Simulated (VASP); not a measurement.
# BiIr (zincblende type) (F-43m) in VASP: further runs, part 2 of 2

VASP 6.6.1. The steps go on from the part before.

## (4) Electric field gradients, PBE (30.58 Å³/atom)

This run uses another cell than the first one, of 30.58 Å³/atom.

File INCAR:

```
SYSTEM = BiIr
PREC = Accurate ; ENCUT = 520
EDIFF = 1E-8 ; ISMEAR = -1
SIGMA = 0.03 ; LREAL = .FALSE.
LASPH = .TRUE. ; NELM = 80
ALGO = Normal ; ISIF = 2
LWAVE = .FALSE. ; LCHARG = .FALSE.
GGA = PE ; LEFG = .TRUE.
NBANDS = 19
```

File KPOINTS:

```
Automatic mesh
0
G
  11 11 11
  0 0 0
```

File POSCAR:

```
BiIr
1.0
    0.0000000000      3.1272777397      3.1272777397
    3.1272777397      0.0000000000      3.1272777397
    3.1272777397      3.1272777397      0.0000000000
Ir Bi
1 1
Direct
    0.0000000000      0.0000000000      0.0000000000
    0.2500000000      0.2500000000      0.2500000000
```

Potentials or basis: VASP PAW PBE potentials, release 64 (Ir, Bi_d).

Started as:

```
$ cat potpaw_PBE.64/Ir/POTCAR potpaw_PBE.64/Bi_d/POTCAR > POTCAR
$ mpirun -np 1 vasp_std > vasp.out
```

OUTCAR:

```text
SYSTEM = BiIr
   PREC = Accurate
   ENCUT = 520
   EDIFF = 1E-8
   ISMEAR = -1
   LREAL = .FALSE.
   LASPH = .TRUE.
   NELM = 80
   ISIF = 2
   GGA = PE

 ion  position               nearest neighbor table
   1  0.000  0.000  0.000-   2 2.71   2 2.71   2 2.71   2 2.71
   2  0.250  0.250  0.250-   1 2.71   1 2.71   1 2.71   1 2.71

  LATTYP: Found a face centered cubic cell.
 ALAT       =     6.2545554794

  Lattice vectors:

 A1 = (   0.0000000000,   3.1272777397,   3.1272777397)
 A2 = (   3.1272777397,   0.0000000000,   3.1272777397)
 A3 = (   3.1272777397,   3.1272777397,   0.0000000000)

Analysis of symmetry for initial positions (statically):
=====================================================================
 Subroutine PRICEL returns:
 Original cell was already a primitive cell.

 Routine SETGRP: Setting up the symmetry group for a
 face centered cubic supercell.

 Subroutine GETGRP returns: Found 24 space group operations
 (whereof 24 operations were pure point group operations)
 out of a pool of 48 trial point group operations.

The static configuration has the point symmetry T_d .

Analysis of symmetry for dynamics (positions and initial velocities):
=====================================================================
 Subroutine PRICEL returns:
 Original cell was already a primitive cell.

 Routine SETGRP: Setting up the symmetry group for a
 face centered cubic supercell.

 Subroutine GETGRP returns: Found 24 space group operations
 (whereof 24 operations were pure point group operations)
 out of a pool of 48 trial point group operations.

The dynamic configuration has the point symmetry T_d .

[... 147 lines left out ...]

 val. band max:        4.6568861957   @ k =  -0.4545   0.3636   0.0000
 cond. band min:       4.6798854918   @ k =  -0.4545   0.4545   0.0000
 fundamental gap:      0.0229992961
 Fermi energy:         4.6598788975

 k-point     1 :       0.0000    0.0000    0.0000
  band No.  band energies     occupation
      1     -17.9088      2.00000
      2     -17.9088      2.00000
      3     -17.9088      2.00000
      4     -17.8729      2.00000
      5     -17.8729      2.00000
      6      -7.0239      2.00000
[... 505 lines left out ...]
      6      -6.5073      2.00000
[... 11 lines left out ...]
     18      12.2468      0.00000
     19      14.6374      0.00000

 [... further k-points ...]
[... 5 lines left out ...]
  --------------------------------------------------------------------------------------
  -------------------------------------------------------------------------------------
  Total       -1.6133499     -1.6133499     -1.6133499      0.0000000      0.0000000      0.0000000
  in kB      -42.2580842    -42.2580842    -42.2580842      0.0000000      0.0000000      0.0000000
  external PRESSURE =     -42.2580842 kB  Pullay stress =       0.0000000 kB

 VOLUME and BASIS-vectors are now :
 -----------------------------------------------------------------------------
  energy-cutoff  :      520.00
  volume of cell :       61.17
      direct lattice vectors                 reciprocal lattice vectors
     0.000000000  3.127277740  3.127277740    -0.159883465  0.159883465  0.159883465
     3.127277740  0.000000000  3.127277740     0.159883465 -0.159883465  0.159883465
     3.127277740  3.127277740  0.000000000     0.159883465  0.159883465 -0.159883465

 POSITION                                       TOTAL-FORCE (eV/Angst)
 -----------------------------------------------------------------------------------
      0.00000      0.00000      0.00000         0.000000      0.000000     -0.000000
      1.56364      1.56364      1.56364        -0.000000     -0.000000      0.000000
 -----------------------------------------------------------------------------------
    total drift:                                0.000000      0.000000      0.000000

  FREE ENERGIE OF THE ION-ELECTRON SYSTEM (eV)
  ---------------------------------------------------
  free  energy   TOTEN  =       -11.3962154183 eV

  energy  without entropy=      -11.3920836278  energy(sigma->0) =      -11.39414952

 Electric field gradients (V/A^2)
---------------------------------------------------------------------
 ion       V_xx      V_yy      V_zz      V_xy      V_xz      V_yz
---------------------------------------------------------------------
   1       0.000    -0.000    -0.000     0.000     0.000     0.000
   2       0.000    -0.000     0.000    -0.002    -0.002    -0.002
---------------------------------------------------------------------

 Electric field gradients after diagonalization (V/A^2)
 (convention: |V_zz| > |V_xx| > |V_yy|)
----------------------------------------------------------------------
 ion       V_xx      V_yy      V_zz     asymmetry (V_yy - V_xx)/ V_zz
----------------------------------------------------------------------
   1      -0.000    -0.000     0.000       0.000
   2       0.002     0.002    -0.003       0.000
----------------------------------------------------------------------

           NMR quadrupolar parameters

 Cq : quadrupolar parameter    Cq=e*Q*V_zz/h
 eta: asymmetry parameters     (V_yy - V_xx)/ V_zz
 Q  : nuclear electric quadrupole moment in mb (millibarn)
----------------------------------------------------------------------
 ion       Cq(MHz)       eta       Q (mb)
----------------------------------------------------------------------
   1       0.000       0.000       1.000
   2      -0.000       0.000       1.000
----------------------------------------------------------------------
```

OSZICAR:

```text
N       E                     dE             d eps       ncg     rms          rms(c)
DAV:   1     0.229720741088E+03    0.22972E+03   -0.11995E+04  2136   0.137E+03
DAV:   2     0.564474167343E+01   -0.22408E+03   -0.21620E+03  2131   0.385E+02
DAV:   3    -0.110234871917E+02   -0.16668E+02   -0.16531E+02  2516   0.117E+02
DAV:   4    -0.114806758147E+02   -0.45719E+00   -0.45688E+00  2533   0.202E+01
DAV:   5    -0.114982099598E+02   -0.17534E-01   -0.17533E-01  2906   0.366E+00    0.470E+00
DAV:   6    -0.114266712608E+02    0.71539E-01   -0.17665E-01  2504   0.412E+00    0.221E+00
DAV:   7    -0.114041889020E+02    0.22482E-01   -0.85792E-02  2975   0.246E+00    0.127E+00
DAV:   8    -0.113960312594E+02    0.81576E-02   -0.39391E-02  2362   0.174E+00    0.165E-01
DAV:   9    -0.113961266411E+02   -0.95382E-04   -0.24761E-03  2575   0.559E-01    0.541E-02
DAV:  10    -0.113961898287E+02   -0.63188E-04   -0.13914E-04  2367   0.125E-01    0.199E-02
DAV:  11    -0.113962138869E+02   -0.24058E-04   -0.24686E-05  2242   0.368E-02    0.352E-03
DAV:  12    -0.113962150563E+02   -0.11693E-05   -0.15589E-06  2569   0.884E-03    0.230E-03
DAV:  13    -0.113962153994E+02   -0.34316E-06   -0.52048E-07  2227   0.376E-03    0.540E-04
DAV:  14    -0.113962153861E+02    0.13279E-07   -0.21291E-08  2699   0.144E-03    0.255E-04
DAV:  15    -0.113962154155E+02   -0.29384E-07   -0.15687E-09  1443   0.458E-04    0.292E-05
DAV:  16    -0.113962154183E+02   -0.28213E-08   -0.26304E-10  1181   0.151E-04
   1 F= -.11396215E+02 E0= -.11394150E+02  d E =-.413179E-02
```

stdout:

```text
POSCAR found type information on POSCAR IrBi
 POSCAR found :  2 types and       2 ions
 scaLAPACK will be used
 LDA part: xc-table for (Slater+PW92), standard interpolation
 POSCAR, INCAR and KPOINTS ok, starting setup
 FFT: planning ... GRIDC
 FFT: planning ... GRID_SOFT
 FFT: planning ... GRID
 WAVECAR not read
 entering main loop
ion   1

ion   2
```

Run time: 38 s. Hardware: 1 thread of Intel Xeon 8481C, shared host; peak memory 0.24 GiB.

Results:

- Free energy: -11.3962 eV
- Pressure: -4.2 GPa
- Band gap on the k mesh: zero (bands 12 and 13 overlap by 2.51 eV)
- Largest electric field gradient by atom: under 0.05 V/Å² on every atom

Caveat: the cell stands under tension; spin-orbit coupling is left out, which moves the levels of the heavy elements.

## (5) Overview

| cell | gap on the mesh (eV) | pressure (GPa) |
| --- | --- | --- |
| a = 4.338 Å, angles 60.0°, 2 atoms | none | 0.1 |
| a = 4.381 Å, angles 60.0°, 2 atoms | none | -2.3 |
| a = 4.423 Å, angles 60.0°, 2 atoms | none | -4.2 |

Alike in all rows: task electric field gradients; level PBE; potentials or basis VASP PAW PBE potentials, release 64 (Ir, Bi_d); no spin polarisation; k mesh 11 × 11 × 11; cutoff (eV) 520; smearing fermi-dirac 0.03 eV.

Caveats: spin-orbit coupling is left out, which moves the levels of the heavy elements; the cell stands under tension (at least some runs).

Absolute energies hang on the potentials; compare differences alone.

The gap in the log of VASP goes by the Fermi energy; the results here count the filled bands.